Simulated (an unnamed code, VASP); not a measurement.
Two plane-wave programs on Ag

```
CELL_PARAMETERS angstrom
3.06534 0.00000 0.00000
-1.53267 2.65466 0.00000
0.00000 0.00000 4.26032
ATOMIC_POSITIONS crystal
Ag 0.33333 0.66667 0.25000
Ag 0.66667 0.33333 0.75000
```

Alike in both runs: task single point; functional r2SCAN; k mesh 24 × 24 × 14; occupations gaussian, width 0.15 eV; no spin polarisation.

|  | VASP | unnamed code |
| --- | --- | --- |
| version | VASP 6.6.1 | unnamed code |
| potentials or method | VASP PAW PBE potentials, release 64 (Ag) | scalar-relativistic, plane waves, PAW |
| plane-wave cutoff (eV) | 520 | 500 |
| valence electrons in the cell | 22 | 38 |

The unnamed code gave:

| Property | Result |
| --- | --- |
| gap on the k mesh at the Fermi level (eV) | none |
| pressure (GPa) | 2.9 |
| traceless stress, the component that is largest in VASP (GPa) | 8.05 |

Question: Estimate VASP's values.

Answer: gap on the k mesh at the Fermi level (eV): none; pressure (GPa): 3.1; traceless stress, the component that is largest in VASP (GPa): 8.18.

VASP's potentials were made for PBE, not for r2SCAN. A gap of «none» marks a metal or a gap that the smearing closes. With one functional, cell and mesh, what is left measures potentials, basis and numerics. VASP's potentials hold 22 valence electrons a cell and the unnamed code's 38, so a difference there can come from the potentials and not from the codes.

Time and hardware:

|  | VASP | unnamed code |
| --- | --- | --- |
| wall time | not given | 19 s |
| run on | 1 core | 1 thread |
| processor | Intel Xeon Platinum 8488C (Sapphire Rapids) | Intel Xeon Platinum 8488C (Sapphire Rapids) |
| launch command | `mpirun -np 1 vasp_std > vasp.out` | `dft run input.yaml --threads 1 --pin off --max-ram 2560MiB --backend cpu --events-out ev --progress --plain --runs-dir out` |

Each run was timed once on a shared host, so it is rough. A time includes anything else that the run computed. The unnamed code was a development build. These times show the scale of the cost.
